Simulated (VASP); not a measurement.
# SiRu (P4/mmm) in VASP: a series of runs

Runs on SiRu. Level: PBE. Tasks: single point.

Program: VASP 6.6.1. These are calculated values, not measurements. Logs are shortened: lines on timing, memory, paths and dates and some standing lists are left out, and cuts for length are marked.

## (1) The cell of the first run

Symmetry: P4/mmm, No. 123, tetragonal system. Conventional cell: a = 2.965 Å, b = 2.965 Å, c = 2.819 Å, α = 90.00°, β = 90.00°, γ = 90.00°. Si (site symmetry 4/mmm) has 8 Ru at 2.53 Å and 6 Si at 2.82 to 2.97 Å within 3.3 Å. Within 3.3 Å of Ru (site symmetry 4/mmm) lie 8 Si at 2.53 Å and 6 Ru at 2.82 to 2.97 Å.

## (2) Single point, PBE (uniaxial strain along a: -4.0 %)

The input, INCAR:

```
ALGO = Normal ; EDIFF = 1E-7
ENCUT = 520 ; GGA = PE
ISIF = 2 ; ISMEAR = 0
LASPH = T ; LCHARG = T
LELF = T ; LREAL = F
LVHAR = T ; LWAVE = F
NBANDS = 16 ; NELM = 100
PREC = Accurate ; SIGMA = 0.1
```

The input, KPOINTS:

```
k-points
0
Gamma
  14 14 14
```

The input, POSCAR:

```
SiRu
1.0
    2.8185309398      0.0000000000      0.0000000000
    0.0000000000      2.9653294262      0.0000000000
    0.0000000000      0.0000000000      2.9653294262
Si Ru
1 1
Direct
    0.5000000000      0.5000000000      0.5000000000
    0.0000000000      0.0000000000      0.0000000000
```

Potentials or basis: VASP PAW PBE potentials, release 64 (Si, Ru_pv).

Launch:

```bash
cat potpaw_PBE.64/Si/POTCAR potpaw_PBE.64/Ru_pv/POTCAR > POTCAR
mpirun -np 1 vasp_std > vasp.out
```

OUTCAR:

```text
EDIFF = 1E-7
   ENCUT = 520
   GGA = PE
   ISIF = 2
   ISMEAR = 0
   LASPH = T
   LREAL = F
   NELM = 100
   PREC = Accurate

 ion  position               nearest neighbor table
   1  0.500  0.500  0.500-   2 2.53   2 2.53   2 2.53   2 2.53   2 2.53   2 2.53   2 2.53   2 2.53

   2  0.000  0.000  0.000-   1 2.53   1 2.53   1 2.53   1 2.53   1 2.53   1 2.53   1 2.53   1 2.53

  LATTYP: Found a simple tetragonal cell.
 ALAT       =     2.9653294262
 C/A-ratio  =     0.9504950495

  Lattice vectors:

 A1 = (   0.0000000000,   2.9653294262,   0.0000000000)
 A2 = (   0.0000000000,   0.0000000000,   2.9653294262)
 A3 = (   2.8185309398,   0.0000000000,   0.0000000000)

Analysis of symmetry for initial positions (statically):
=====================================================================
 Subroutine PRICEL returns:
 Original cell was already a primitive cell.

 Routine SETGRP: Setting up the symmetry group for a
 simple tetragonal supercell.

 Subroutine GETGRP returns: Found 16 space group operations
 (whereof 16 operations were pure point group operations)
 out of a pool of 16 trial point group operations.

The static configuration has the point symmetry D_4h.

Analysis of symmetry for dynamics (positions and initial velocities):
=====================================================================
 Subroutine PRICEL returns:
 Original cell was already a primitive cell.

 Routine SETGRP: Setting up the symmetry group for a
 simple tetragonal supercell.

 Subroutine GETGRP returns: Found 16 space group operations
 (whereof 16 operations were pure point group operations)
 out of a pool of 16 trial point group operations.

The dynamic configuration has the point symmetry D_4h.

 Subroutine INISYM returns: Found 16 space group operations
 (whereof 16 operations are pure point group operations),
 and found     1 'primitive' translations

----------------------------------------------------------------------------------------

                                     Primitive cell

  volume of cell :      24.7838

  direct lattice vectors                    reciprocal lattice vectors
     2.818530940  0.000000000  0.000000000     0.354794757  0.000000000  0.000000000
     0.000000000  2.965329426  0.000000000     0.000000000  0.337230660  0.000000000
     0.000000000  0.000000000  2.965329426     0.000000000  0.000000000  0.337230660

[... 75 lines left out ...]
   ISTART =      0    job   : 0-new  1-cont  2-samecut
   ICHARG =      2    charge: 1-file 2-atom 10-const
   ISPIN  =      1    spin polarized calculation?
   LNONCOLLINEAR =      F non collinear calculations
   LSORBIT =      F    spin-orbit coupling
   LASPH  =      T    aspherical Exc in radial PAW
   ENCUT  =  520.0 eV  38.22 Ry    6.18 a.u.   5.24  5.51  5.51*2*pi/ulx,y,z
   NELM   =    100;   NELMIN=  2; NELMDL= -5     # of ELM steps
   EDIFF  = 0.1E-06   stopping-criterion for ELM
   LREAL  =      F    real-space projection
   EDIFFG = 0.1E-05   stopping-criterion for IOM
   NSW    =      0    number of steps for IOM
   IBRION =     -1    ionic relax: 0-MD 1-quasi-New 2-CG
   NFREE  =      0    steps in history (QN), initial steepest desc. (CG)
   ISIF   =      2    stress and relaxation
   ISYM   =      2    0-nonsym 1-usesym 2-fastsym
   POTIM  = 0.5000    time-step for ionic-motion
   TEBEG  =    0.0;   TEEND  =   0.0 temperature during run
   PSTRESS=    0.0 pullay stress
   NELECT =      18.0000    total number of electrons
   NUPDOWN=      -1.0000    fix difference up-down
   EMIN   =  10.00;   EMAX   =-10.00  energy-range for DOS
   EFERMI =   0.00;   METHOD = LEGACY
   ISMEAR =     0;   SIGMA  =   0.10  broadening in eV -4-tet -1-fermi 0-gaus
   EFERMI_NEDOS =   21; number of points for ismear=-14 and -15
   IALGO  =     38    algorithm
   IMIX   =      4    mixing-type and parameters
     AMIX     =   0.40;   BMIX     =  1.00
     AMIX_MAG =   1.60;   BMIX_MAG =  1.00
  volume/ion in A,a.u.               =      12.39        83.62
  Fermi-wavevector in a.u.,A,eV,Ry     =   1.471554  2.780833 29.463010  2.165470
  Thomas-Fermi vector in A             =   2.586675
   LORBIT       =      0    0 simple, 1 ext, 2 COOP (PROOUT), +10 PAW based schemes
   GGA     = PE    functional components
   LHFCALC =     F    Hartree Fock is set to
   AEXX    =    0.0000 exact exchange contribution
   IVDW    =     0    specifies the selected vdW correction
   LEPSILON=     F    determine dielectric tensor
   LRPA    =     F    only Hartree local field effects (RPA)
 non-spin polarized calculation
 Gauss-broadening in eV      SIGMA  =   0.10
  energy-cutoff  :      520.00
  volume of cell :       24.78
 maximum number of plane-waves:       687
 NGX is ok and might be reduce to    24
   NGX = 11   NGY = 11   NGZ = 11

 number of electron      17.9999995 magnetization

 Free energy of the ion-electron system (eV)
  ---------------------------------------------------
  ext. energy  EPLUGINS =         0.00000000
  ---------------------------------------------------
  free energy    TOTEN  =       -15.84765555 eV

  energy without entropy =      -15.84643940  energy(sigma->0) =      -15.84704747

 E-fermi :  13.5501     XC(G=0): -13.2498

 val. band max:       13.5488585795   @ k =   0.4286   0.4286   0.4286
 cond. band min:      13.5824224187   @ k =   0.2857   0.5000   0.3571
 fundamental gap:      0.0335638392
 Fermi energy:        13.5500871303

 k-point     1 :       0.0000    0.0000    0.0000
  band No.  band energies     occupation
      1     -29.4449      2.00000
      2     -29.4449      2.00000
      3     -29.2884      2.00000
      4       0.2277      2.00000
      5       8.2785      2.00000
      6       8.3497      2.00000
[... 433 lines left out ...]
      3     -29.4042      2.00000
      4       4.3834      2.00000
      5       5.5559      2.00000
      6       9.6431      2.00000
[... 8 lines left out ...]
     15      23.4373      0.00000
     16      24.4781      0.00000

 [... further k-points ...]
[... 5 lines left out ...]
  --------------------------------------------------------------------------------------
  -------------------------------------------------------------------------------------
  Total        3.0407082     -0.1099290     -0.1099290      0.0000000      0.0000000      0.0000000
  in kB      196.5697223     -7.1064748     -7.1064748      0.0000000      0.0000000      0.0000000
  external PRESSURE =      60.7855909 kB  Pullay stress =       0.0000000 kB

 VOLUME and BASIS-vectors are now :
 -----------------------------------------------------------------------------
  energy-cutoff  :      520.00
  volume of cell :       24.78
      direct lattice vectors                 reciprocal lattice vectors
     2.818530940  0.000000000  0.000000000     0.354794757  0.000000000  0.000000000
     0.000000000  2.965329426  0.000000000     0.000000000  0.337230660  0.000000000
     0.000000000  0.000000000  2.965329426     0.000000000  0.000000000  0.337230660

 POSITION                                       TOTAL-FORCE (eV/Angst)
 -----------------------------------------------------------------------------------
      1.40927      1.48266      1.48266         0.000000      0.000000      0.000000
      0.00000      0.00000      0.00000         0.000000      0.000000      0.000000
 -----------------------------------------------------------------------------------
    total drift:                                0.000000      0.000000      0.000000

  FREE ENERGIE OF THE ION-ELECTRON SYSTEM (eV)
  ---------------------------------------------------
  free  energy   TOTEN  =       -15.8476555478 eV

  energy  without entropy=      -15.8464393992  energy(sigma->0) =      -15.84704747
```

stdout:

```text
POSCAR found type information on POSCAR SiRu
 POSCAR found :  2 types and       2 ions
 scaLAPACK will be used
 LDA part: xc-table for (Slater+PW92), standard interpolation
 POSCAR, INCAR and KPOINTS ok, starting setup
 FFT: planning ... GRIDC
 FFT: planning ... GRID_SOFT
 FFT: planning ... GRID
 WAVECAR not read
 entering main loop
```

It took 41 s on 1 thread of Intel Xeon Platinum 8488C (Sapphire Rapids), shared host; peak memory 0.22 GiB.

What came out:

```
Free energy            : -15.8477 eV
Pressure               : 6.1 GPa
Band gap on the k mesh : zero (band 9 reaches 14.48 eV, above the bottom of band 10 at 13.28 eV)
```

Stress tensor (GPa, compression positive):
```
19.66  0.00  0.00
 0.00 -0.71  0.00
 0.00  0.00 -0.71
```

Caveat: the cell differs from its parent crystal (uniaxial strain along a: -4.0 %).

## (3) Single point, PBE (uniaxial strain along a: +6.0 %, then relaxed in part)

The input, INCAR:

```
SYSTEM = SiRu
PREC = Accurate
ENCUT = 520
EDIFF = 1E-6
ISMEAR = 0
SIGMA = 0.1
LREAL = .False.
LASPH = .True.
NELM = 100
ALGO = Normal
ISIF = 2
LWAVE = .False.
LCHARG = .False.
GGA = PE
NBANDS = 16
```

The input, KPOINTS:

```
regular mesh
0
Gamma
  14 14 14
  0 0 0
```

The input, POSCAR:

```
SiRu
1.0
    3.1121279127      0.0000000000      0.0000000000
    0.0000000000      2.8999715488      0.0000000000
    0.0000000000      0.0000000000      2.8999715488
Si Ru
1 1
Direct
    0.5000000000      0.5000000000      0.5000000000
    0.0000000000      0.0000000000      0.0000000000
```

Potentials or basis: VASP PAW PBE potentials, release 64 (Si, Ru_pv).

Launch:

```bash
cat potpaw_PBE.64/Si/POTCAR potpaw_PBE.64/Ru_pv/POTCAR > POTCAR
mpirun -np 1 vasp_std > vasp.out
```

OUTCAR:

```text
SYSTEM = SiRu
   PREC = Accurate
   ENCUT = 520
   EDIFF = 1E-6
   ISMEAR = 0
   LREAL = .False.
   LASPH = .True.
   NELM = 100
   ISIF = 2
   GGA = PE

 ion  position               nearest neighbor table
   1  0.500  0.500  0.500-   2 2.57   2 2.57   2 2.57   2 2.57   2 2.57   2 2.57   2 2.57   2 2.57

   2  0.000  0.000  0.000-   1 2.57   1 2.57   1 2.57   1 2.57   1 2.57   1 2.57   1 2.57   1 2.57

  LATTYP: Found a simple tetragonal cell.
 ALAT       =     2.8999715488
 C/A-ratio  =     1.0731580846

  Lattice vectors:

 A1 = (   0.0000000000,   2.8999715488,   0.0000000000)
 A2 = (   0.0000000000,   0.0000000000,   2.8999715488)
 A3 = (   3.1121279127,   0.0000000000,   0.0000000000)

Analysis of symmetry for initial positions (statically):
=====================================================================
 Subroutine PRICEL returns:
 Original cell was already a primitive cell.

 Routine SETGRP: Setting up the symmetry group for a
 simple tetragonal supercell.

 Subroutine GETGRP returns: Found 16 space group operations
 (whereof 16 operations were pure point group operations)
 out of a pool of 16 trial point group operations.

The static configuration has the point symmetry D_4h.

Analysis of symmetry for dynamics (positions and initial velocities):
=====================================================================
 Subroutine PRICEL returns:
 Original cell was already a primitive cell.

 Routine SETGRP: Setting up the symmetry group for a
 simple tetragonal supercell.

 Subroutine GETGRP returns: Found 16 space group operations
 (whereof 16 operations were pure point group operations)
 out of a pool of 16 trial point group operations.

The dynamic configuration has the point symmetry D_4h.

 Subroutine INISYM returns: Found 16 space group operations
 (whereof 16 operations are pure point group operations),
 and found     1 'primitive' translations

[... 109 lines left out ...]
   ISMEAR =     0;   SIGMA  =   0.10  broadening in eV -4-tet -1-fermi 0-gaus
   EFERMI_NEDOS =   21; number of points for ismear=-14 and -15
   IALGO  =     38    algorithm
   IMIX   =      4    mixing-type and parameters
     AMIX     =   0.40;   BMIX     =  1.00
     AMIX_MAG =   1.60;   BMIX_MAG =  1.00
  volume/ion in A,a.u.               =      13.09        88.31
  Fermi-wavevector in a.u.,A,eV,Ry     =   1.445054  2.730756 28.411422  2.088181
  Thomas-Fermi vector in A             =   2.563279
   LORBIT       =      0    0 simple, 1 ext, 2 COOP (PROOUT), +10 PAW based schemes
   GGA     = PE    functional components
   LHFCALC =     F    Hartree Fock is set to
   AEXX    =    0.0000 exact exchange contribution
   IVDW    =     0    specifies the selected vdW correction
   LEPSILON=     F    determine dielectric tensor
   LRPA    =     F    only Hartree local field effects (RPA)
 non-spin polarized calculation
 Gauss-broadening in eV      SIGMA  =   0.10
  energy-cutoff  :      520.00
  volume of cell :       26.17
 maximum number of plane-waves:       723
 NGX is ok and might be reduce to    24
   NGX = 11   NGY = 11   NGZ = 11

 number of electron      18.0000000 magnetization

 Free energy of the ion-electron system (eV)
  ---------------------------------------------------
  ext. energy  EPLUGINS =         0.00000000
  ---------------------------------------------------
  free energy    TOTEN  =       -15.80250350 eV

  energy without entropy =      -15.80029946  energy(sigma->0) =      -15.80140148

 E-fermi :  12.5721     XC(G=0): -12.9613

 val. band max:       12.5425814991   @ k =   0.5000   0.5000   0.2143
 cond. band min:      12.5803689804   @ k =   0.2857   0.0714   0.0000
 fundamental gap:      0.0377874813
 Fermi energy:        12.5721402097

 k-point     1 :       0.0000    0.0000    0.0000
  band No.  band energies     occupation
      1     -30.3535      2.00000
      2     -30.1710      2.00000
      3     -30.1710      2.00000
      4      -0.2454      2.00000
      5       7.7311      2.00000
      6       7.8455      2.00000
[... 433 lines left out ...]
      3     -30.1544      2.00000
      4       2.8770      2.00000
      5       5.0610      2.00000
      6       8.7861      2.00000
[... 8 lines left out ...]
     15      23.4722      0.00000
     16      23.6306      0.00000

 [... further k-points ...]
[... 5 lines left out ...]
  --------------------------------------------------------------------------------------
  -------------------------------------------------------------------------------------
  Total       -3.4329564     -0.0047748     -0.0047748      0.0000000      0.0000000     -0.0000000
  in kB     -210.1522069     -0.2922959     -0.2922959      0.0000000      0.0000000     -0.0000000
  external PRESSURE =     -70.2455996 kB  Pullay stress =       0.0000000 kB

 VOLUME and BASIS-vectors are now :
 -----------------------------------------------------------------------------
  energy-cutoff  :      520.00
  volume of cell :       26.17
      direct lattice vectors                 reciprocal lattice vectors
     3.112127913  0.000000000  0.000000000     0.321323554  0.000000000  0.000000000
     0.000000000  2.899971549  0.000000000     0.000000000  0.344830969  0.000000000
     0.000000000  0.000000000  2.899971549     0.000000000  0.000000000  0.344830969

 POSITION                                       TOTAL-FORCE (eV/Angst)
 -----------------------------------------------------------------------------------
      1.55606      1.44999      1.44999         0.000000      0.000000      0.000000
      0.00000      0.00000      0.00000         0.000000      0.000000      0.000000
 -----------------------------------------------------------------------------------
    total drift:                               -0.000000      0.000000      0.000000

  FREE ENERGIE OF THE ION-ELECTRON SYSTEM (eV)
  ---------------------------------------------------
  free  energy   TOTEN  =       -15.8025034964 eV

  energy  without entropy=      -15.8002994626  energy(sigma->0) =      -15.80140148
```

OSZICAR:

```text
N       E                     dE             d eps       ncg     rms          rms(c)
DAV:   1     0.122489265278E+03    0.12249E+03   -0.10067E+04  9240   0.111E+03
DAV:   2    -0.144127954567E+02   -0.13690E+03   -0.13208E+03 10592   0.308E+02
DAV:   3    -0.164951432248E+02   -0.20823E+01   -0.20736E+01 11392   0.393E+01
DAV:   4    -0.165053069203E+02   -0.10164E-01   -0.10161E-01 11408   0.299E+00
DAV:   5    -0.165054328253E+02   -0.12591E-03   -0.12589E-03 12072   0.281E-01    0.148E+01
DAV:   6    -0.159569481762E+02    0.54848E+00   -0.30236E+00 10336   0.179E+01    0.377E+00
DAV:   7    -0.158235228256E+02    0.13343E+00   -0.39874E-01  9704   0.656E+00    0.344E+00
DAV:   8    -0.158025940934E+02    0.20929E-01   -0.53566E-02 10696   0.190E+00    0.353E-01
DAV:   9    -0.158025381855E+02    0.55908E-04   -0.92051E-04 11936   0.216E-01    0.254E-01
DAV:  10    -0.158025138831E+02    0.24302E-04   -0.27329E-04 10280   0.167E-01    0.181E-02
DAV:  11    -0.158025032911E+02    0.10592E-04   -0.25855E-05 10720   0.502E-02    0.184E-02
DAV:  12    -0.158025034964E+02   -0.20530E-06   -0.69033E-07  8800   0.754E-03
   1 F= -.15802503E+02 E0= -.15801401E+02  d E =-.220403E-02
```

stdout:

```text
POSCAR found type information on POSCAR SiRu
 POSCAR found :  2 types and       2 ions
 scaLAPACK will be used
 LDA part: xc-table for (Slater+PW92), standard interpolation
 POSCAR, INCAR and KPOINTS ok, starting setup
 FFT: planning ... GRIDC
 FFT: planning ... GRID_SOFT
 FFT: planning ... GRID
 WAVECAR not read
 entering main loop
```

Run time: 36 s. Hardware: 1 thread of Intel Xeon Platinum 8488C (Sapphire Rapids), shared host; peak memory 0.23 GiB.

What came out:

```yaml
Free_energy: -15.8025 eV
Pressure: -7.0 GPa
Band_gap_on_the_k_mesh: zero (band 9 reaches 13.57 eV, above the bottom of band 10 at 12.22 eV)
```

Stress tensor (GPa, compression positive):
```
-21.02   0.00   0.00
  0.00  -0.03   0.00
  0.00   0.00  -0.03
```

Caveat: the cell differs from its parent crystal (uniaxial strain along a: +6.0 %, then relaxed in part).
